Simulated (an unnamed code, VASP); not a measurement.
# Ti: VASP beside the unnamed code

File POSCAR:

```
Ti
1.0
    0.0000000000      2.0300000000      2.0300000000
    2.0300000000      0.0000000000      2.0300000000
    2.0300000000      2.0300000000      0.0000000000
Ti
1
Direct
    0.0000000000      0.0000000000      0.0000000000
```

File INCAR.step1:

```
  ALGO = Normal
  EDIFF = 1E-5
  ENCUT = 520
  GGA = PE
  ISIF = 2
  ISMEAR = -1
  LASPH = True
  LREAL = False
  LWAVE = True
  NBANDS = 12
  NELM = 80
  PREC = Accurate
  SIGMA = 0.05
```

Contents of INCAR.step2:

```
  AEXX = 0.25
  ALGO = Normal
  EDIFF = 1E-7
  ENCUT = 520
  GGA = PE
  HFSCREEN = 0.3
  ISIF = 2
  ISMEAR = -1
  ISTART = 1
  LASPH = True
  LCHARG = True
  LELF = True
  LHFCALC = True
  LREAL = False
  LVHAR = True
  LWAVE = False
  NBANDS = 12
  NELM = 80
  PREC = Accurate
  PRECFOCK = Normal
  SIGMA = 0.05
```

The input KPOINTS:

```
k-points
0
Gamma
  6 6 6
```

File input:

```
crystal:
  lattice:
    - [0.0, 2.03, 2.03]
    - [2.03, 0.0, 2.03]
    - [2.03, 2.03, 0.0]
  atoms:
    - { symbol: Ti, position: [0.0, 0.0, 0.0] }
hamiltonian:
  xc: { exchange: pbe, correlation: pbe, exx: { coeff: 0.25, omega: 0.3 } }
  pseudopotentials: { kind: paw }
kpoints:
  mp_grid: { grid: [6, 6, 6] }
  band_path:
    path:
      - [[0.0, 0.0, 0.0], [0.5, 0.0, 0.5], [0.5, 0.25, 0.75], [0.375, 0.375, 0.75], [0.0, 0.0, 0.0], [0.5, 0.5, 0.5], [0.625, 0.25, 0.625], [0.5, 0.25, 0.75], [0.5, 0.5, 0.5], [0.375, 0.375, 0.75]]
      - [[0.625, 0.25, 0.625], [0.5, 0.0, 0.5]]
    npoints: 4
scf:
  occupations: { method: fermi_dirac, width: 0.05 }
  n_extra_bands: 6
output:
  forces: true
  stress: true
  eigenvalues: true
  fatbands: false
```

Alike in both runs: functional PBE-based screened hybrid with a share of 0.25 of exact exchange and HFSCREEN = 0.3; k mesh 6 × 6 × 6; occupations fermi-dirac, width 0.05 eV; no spin polarisation.

```csv
,VASP,unnamed code
version,VASP 6.6.1,unnamed code
potentials or method,"VASP PAW PBE potentials, release 64 (Ti_sv)",unnamed-code PAW
plane-wave cutoff (eV),520,420
valence electrons in the cell,12,12
task,single point,band structure
```

|  | VASP | unnamed code | unnamed code less VASP |
| --- | --- | --- | --- |
| gap on the k mesh at the Fermi level (eV) | none | none | - |
| pressure (GPa) | 4.0 | 4.5 | +0.55 |

VASP's potentials were made for PBE, not for PBE-based screened hybrid. A gap of «none» marks a metal or a gap that the smearing closes.

The k mesh is coarse, so the values compare programs but aren't converged.

How long it took:

|  | VASP | unnamed code |
| --- | --- | --- |
| wall time | not given | 25 s |
| run on | 1 core | 2 threads |
| processor | Intel Xeon Platinum 8259CL (Skylake/Cascade Lake) | AMD EPYC 7R13 (Zen 3) |
| GPUs | none | 1 NVIDIA H100 GPU |
| launch command | `mpirun -np 1 vasp_std > vasp.out` | not recorded |

Each time is that of a single run on a host shared with other jobs, which can slow it. A run may also have computed things that aren't shown. The unnamed code was a development build.
